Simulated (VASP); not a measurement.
# BN (F-43m) in VASP: vibrations by perturbation theory with PBE

Aim: the vibrations by perturbation theory of BN with PBE.

Program: VASP 6.6.1. These are calculated values, not measurements. Logs are shortened: lines on timing, memory, paths and dates and some standing lists are left out, and cuts for length are marked.

## (1) The cell of the first run

The structure is cubic, space group F-43m (No. 216). Conventional cell: a = 3.625 Å, b = 3.625 Å, c = 3.625 Å, α = 90.00°, β = 90.00°, γ = 90.00°. B (site symmetry -43m) has 4 N at 1.57 Å within 2.1 Å. N (site symmetry -43m) has 4 B at 1.57 Å within 2.1 Å.

## (2) Vibrations by perturbation theory, PBE

INCAR

```
PREC = Accurate
ENCUT = 600
EDIFF = 1E-8
ISMEAR = 0
SIGMA = 0.01
LREAL = F
LASPH = T
NELM = 120
ALGO = Normal
ISIF = 2
LWAVE = F
LCHARG = F
GGA = PE
IBRION = 8
NSW = 1
LEPSILON = T
GGA_COMPAT = F
```

KPOINTS

```
Automatic mesh
0
Gamma
  12 12 12
```

POSCAR

```
BN
1.0
    0.0000000000      1.8125925751      1.8125925751
    1.8125925751      0.0000000000      1.8125925751
    1.8125925751      1.8125925751      0.0000000000
B N
1 1
Direct
    0.0000000000      0.0000000000      0.0000000000
    0.2500000000      0.2500000000      0.2500000000
```

Potentials or basis: VASP PAW PBE potentials, release 64 (B, N).

The run is started by

```bash
> cat potpaw_PBE.64/B/POTCAR potpaw_PBE.64/N/POTCAR > POTCAR
> mpirun -np 1 vasp_std > vasp.out
```

OUTCAR:

```text
PREC = Accurate
   ENCUT = 600
   EDIFF = 1E-8
   ISMEAR = 0
   LREAL = F
   LASPH = T
   NELM = 120
   ISIF = 2
   GGA = PE
   IBRION = 8
   NSW = 1
   LEPSILON = T

 ion  position               nearest neighbor table
   1  0.000  0.000  0.000-   2 1.57   2 1.57   2 1.57   2 1.57
   2  0.250  0.250  0.250-   1 1.57   1 1.57   1 1.57   1 1.57

  LATTYP: Found a face centered cubic cell.
 ALAT       =     3.6251851502

  Lattice vectors:

 A1 = (   0.0000000000,   1.8125925751,   1.8125925751)
 A2 = (   1.8125925751,   0.0000000000,   1.8125925751)
 A3 = (   1.8125925751,   1.8125925751,   0.0000000000)

Analysis of symmetry for initial positions (statically):
=====================================================================
 Subroutine PRICEL returns:
 Original cell was already a primitive cell.

 Routine SETGRP: Setting up the symmetry group for a
 face centered cubic supercell.

 Subroutine GETGRP returns: Found 24 space group operations
 (whereof 24 operations were pure point group operations)
 out of a pool of 48 trial point group operations.

The static configuration has the point symmetry T_d .

Analysis of symmetry for dynamics (positions and initial velocities):
=====================================================================
 Subroutine PRICEL returns:
 Original cell was already a primitive cell.

 Routine SETGRP: Setting up the symmetry group for a
 face centered cubic supercell.

 Subroutine GETGRP returns: Found 24 space group operations
 (whereof 24 operations were pure point group operations)
 out of a pool of 48 trial point group operations.

The dynamic configuration has the point symmetry T_d .

 Subroutine INISYM returns: Found 24 space group operations
 (whereof 24 operations are pure point group operations),
 and found     1 'primitive' translations

----------------------------------------------------------------------------------------

                                     Primitive cell

  volume of cell :      11.9105

  direct lattice vectors                    reciprocal lattice vectors
     0.000000000  1.812592575  1.812592575    -0.275847980  0.275847980  0.275847980
     1.812592575  0.000000000  1.812592575     0.275847980 -0.275847980  0.275847980
     1.812592575  1.812592575  0.000000000     0.275847980  0.275847980 -0.275847980

  length of vectors
     2.563393003  2.563393003  2.563393003     0.477782716  0.477782716  0.477782716

  position of ions in fractional coordinates (direct lattice)
     0.000000000  0.000000000  0.000000000
     0.250000000  0.250000000  0.250000000

  ion indices of the primitive-cell ions
   primitive index   ion index
                 1           1
                 2           2

----------------------------------------------------------------------------------------

 KPOINTS: Automatic mesh

Automatic generation of k-mesh.
 Grid dimensions read from file:
 generate k-points for:   12   12   12

 Generating k-lattice:

  Cartesian coordinates                     Fractional coordinates (reciprocal lattice)
    -0.022987332  0.022987332  0.022987332     0.083333333  0.000000000  0.000000000
[... 412 lines left out ...]
  ---------------------------------------------------
  ---------------------------------------------------
  free energy    TOTEN  =        -0.12874076 eV

  energy without entropy =       -0.12874076

------------------------ aborting loop because EDIFF is reached ----------------------------------------

--------------------------------------- Ionic step        2  -------------------------------------------

------------------------ aborting loop because EDIFF is reached ----------------------------------------

--------------------------------------- Ionic step        3  -------------------------------------------

------------------------ aborting loop because EDIFF is reached ----------------------------------------

 PIEZOELECTRIC TENSOR FIELD DIRECTION 3  (e Angst)
 -----------------------------------------------------------------------------
    -0.00032 -0.77161  0.00000           ( -0.00000 -0.00440  0.00000)
    -0.77161 -0.00032  0.00000           ( -0.00440 -0.00000  0.00000)
     0.00000  0.00000  0.00024           (  0.00000  0.00000 -0.00000)

 PIEZOELECTRIC TENSOR FIELD DIRECTION 3  (C/m^2)
 -----------------------------------------------------------------------------
    -0.00043 -1.03795  0.00000
    -1.03795 -0.00043  0.00000
     0.00000  0.00000  0.00033

--------------------------------------- Ionic step        4  -------------------------------------------

------------------------ aborting loop because EDIFF is reached ----------------------------------------

[... ionic steps 5 to 6 ...]

--------------------------------------- Ionic step        7  -------------------------------------------

 Free energy of the ion-electron system (eV)
  ---------------------------------------------------
  ---------------------------------------------------
  free energy    TOTEN  =        -0.23045474 eV

  energy without entropy =       -0.23045474

------------------------ aborting loop because EDIFF is reached ----------------------------------------

 INTERNAL STRAIN TENSOR  FOR ION    2  DIRECTION 1   (eV/Angst):
 -----------------------------------------------------------------------------
    -0.01434  0.00000  0.00000
     0.00000  0.00823 -1.41193
     0.00000 -1.41193  0.00823

 MACROSCOPIC STATIC DIELECTRIC TENSOR (including local field effects in DFT)
 ------------------------------------------------------
           4.614656     0.000000     0.000000
           0.000000     4.614656     0.000000
           0.000000     0.000000     4.614656
 ------------------------------------------------------

 PIEZOELECTRIC TENSOR (including local field effects)  for field in x, y, z        (e  Angst)
          XX          YY          ZZ          XY          YZ          ZX
  --------------------------------------------------------------------------------
  x     0.00000     0.00000    -0.00000     0.00000    -0.77192     0.00000
  y     0.00000     0.00000    -0.00000     0.00000     0.00000    -0.77192
  z     0.00000    -0.00000    -0.00000    -0.77192     0.00000     0.00000

 PIEZOELECTRIC TENSOR (including local field effects)  for field in x, y, z        (C/m^2)
          XX          YY          ZZ          XY          YZ          ZX
  --------------------------------------------------------------------------------
  x     0.00000     0.00000    -0.00000     0.00000    -1.03837     0.00000
  y     0.00000     0.00000    -0.00000     0.00000     0.00000    -1.03837
  z     0.00000    -0.00000    -0.00000    -1.03837     0.00000     0.00000

 BORN EFFECTIVE CHARGES (including local field effects) (in |e|, cummulative output)
 ---------------------------------------------------------------------------------
 ion    1
    1     1.91119     0.00000    -0.00000
    2    -0.00000     1.91119    -0.00000
    3     0.00000     0.00000     1.91119
 ion    2
    1    -1.91119     0.00000     0.00000
    2     0.00000    -1.91119     0.00000
    3    -0.00000     0.00000    -1.91119

 INTERNAL STRAIN TENSOR FOR ION    2 for displacements in x,y,z  (eV/Angst):
          X           Y           Z          XY          YZ          ZX
  --------------------------------------------------------------------------------
  x     0.00000     0.00000     0.00000     0.00000    -1.41193     0.00000
  y     0.00000     0.00000     0.00000     0.00000     0.00000    -1.41193
  z     0.00000     0.00000     0.00000    -1.41193     0.00000     0.00000

 SECOND DERIVATIVES (NOT SYMMETRIZED)
 ------------------------------------
               1X          1Y          1Z          2X          2Y          2Z
  1X   -23.757472    0.000000    0.000000   23.757472    0.000000    0.000000
  1Y     0.000000  -23.757472    0.000000    0.000000   23.757472    0.000000
  1Z     0.000000    0.000000  -23.757472    0.000000    0.000000   23.757472
  2X    23.759465    0.000000    0.000000  -23.759465    0.000000    0.000000
  2Y     0.000000   23.759465    0.000000    0.000000  -23.759465    0.000000
  2Z     0.000000    0.000000   23.759465    0.000000    0.000000  -23.759465

 Eigenvectors and eigenvalues of the dynamical matrix
 ----------------------------------------------------

   1 f  =   30.851565 THz   193.846100 2PiTHz 1029.097439 cm-1   127.591764 meV
             X         Y         Z           dx          dy          dz
      0.000000  0.000000  0.000000     0.000000    0.751174    0.000000
      0.906296  0.906296  0.906296     0.000000   -0.660104    0.000000
[... 21 lines left out ...]
   6 f/i=    0.000642 THz     0.004033 2PiTHz    0.021411 cm-1     0.002655 meV
             X         Y         Z           dx          dy          dz
      0.000000  0.000000  0.000000     0.000000    0.000000   -0.660104
      0.906296  0.906296  0.906296     0.000000    0.000000   -0.751174

--------------------------------------------------------------------------------------------------------

 MACROSCOPIC STATIC DIELECTRIC TENSOR IONIC CONTRIBUTION
 ------------------------------------------------------
           2.335753     0.000000     0.000000
           0.000000     2.335753    -0.000000
           0.000000    -0.000000     2.335753
 ------------------------------------------------------

 ELASTIC MODULI CONTR FROM IONIC RELAXATION (kBar)
 Direction    XX          YY          ZZ          XY          YZ          ZX
 --------------------------------------------------------------------------------
 XX          -0.0000     -0.0000     -0.0000     -0.0000     -0.0000     -0.0000
 YY          -0.0000     -0.0000     -0.0000     -0.0000     -0.0000      0.0000
 ZZ          -0.0000     -0.0000     -0.0000      0.0000     -0.0000     -0.0000
 XY          -0.0000     -0.0000      0.0000     -9.9084     -0.0000      0.0000
 YZ          -0.0000     -0.0000     -0.0000     -0.0000     -9.9084     -0.0000
 ZX          -0.0000      0.0000     -0.0000      0.0000     -0.0000     -9.9084
 --------------------------------------------------------------------------------

 PIEZOELECTRIC TENSOR IONIC CONTR  for field in x, y, z        (C/m^2)
          XX          YY          ZZ          XY          YZ          ZX
  --------------------------------------------------------------------------------
  x     0.00000     0.00000     0.00000     0.00000     0.14315     0.00000
  y     0.00000    -0.00000     0.00000    -0.00000     0.00000     0.14315
  z     0.00000     0.00000    -0.00000     0.14315     0.00000    -0.00000
```

Wall time 1.9 min (1 thread of Intel Xeon 8481C, shared host); peak memory 0.2 GiB.

Results:

```yaml
Electronic_dielectric_tensor_diagonal: 4.61
Born_charges_mean_of_the_diagonal: B +1.91; N -1.91 e
Highest_phonon_frequency_at_Γ_LO-TO_splitting_left_out: 1029 cm⁻¹
```

Phonon frequencies in cm⁻¹ (negative: imaginary):
```tsv
q point	frequencies
(0.000, 0.000, 0.000)	0 0 0 1029 1029 1029
```

Electronic dielectric tensor:
```
4.61 0.00 0.00
0.00 4.61 0.00
0.00 0.00 4.61
```

Born effective charge tensors (e):
atom 1, B
```
1.91 0.00 0.00
0.00 1.91 0.00
0.00 0.00 1.91
```
atom 2, N
```
-1.91  0.00  0.00
 0.00 -1.91  0.00
 0.00  0.00 -1.91
```
